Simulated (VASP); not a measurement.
Wanted: the native input for a VASP 6.6.1 run.

```
Task                   : single point
Functional             : PBE
Potentials or basis    : VASP PAW PBE potentials, release 64 (B, Ru_pv)
Cutoff                 : 520 eV
k mesh                 : 12 × 12 × 6
Occupations            : gaussian, width 0.1 eV
Spin                   : no spin polarisation
Dipole correction      : no
Further INCAR settings : ALGO = Fast; EDIFF = 1e-06; NBANDS = 32
```

The structure of B2Ru3 lies in POSCAR:

```
B2Ru3
1.0
    2.9136411476      0.0000000000      0.0000000000
   -1.4568205738      2.5232872513      0.0000000000
    0.0000000000      0.0000000000      7.5413843010
B Ru
2 3
Direct
    0.6666666667      0.3333333333      0.8115893193
    0.3333333333      0.6666666667      0.1884106807
    0.6666666667      0.3333333333      0.3584900063
    0.3333333333      0.6666666667      0.6415099937
    0.0000000000      0.0000000000      0.0000000000
```

The cell was generated, and may not be a known phase.

These files were run (other wordings do the same):

INCAR

```
SYSTEM = B2Ru3
  PREC = Accurate
  ENCUT = 520
  EDIFF = 1E-6
  ISMEAR = 0
  SIGMA = 0.1
  LREAL = .False.
  LASPH = .True.
  NELM = 80
  ALGO = Fast
  ISIF = 2
  LWAVE = .False.
  LCHARG = .False.
  GGA = PE
  NBANDS = 32
```

KPOINTS

```
regular mesh
0
Gamma
  12 12 6
  0 0 0
```

Potentials or basis: VASP PAW PBE potentials, release 64 (B, Ru_pv).

Run with:

```bash
$ cat potpaw_PBE.64/B/POTCAR potpaw_PBE.64/Ru_pv/POTCAR > POTCAR
$ mpirun -np 1 vasp_std > vasp.out
```

Results of the run:

```
Pressure               : 0.1 GPa
Largest force          : 0.027 eV/Å
Band gap on the k mesh : zero (bands 24 and 25 overlap by 1.91 eV)
```

Run time: 5.5 min on 1 thread of Intel Xeon 8259CL (shared host), peak memory 0.25 GiB.
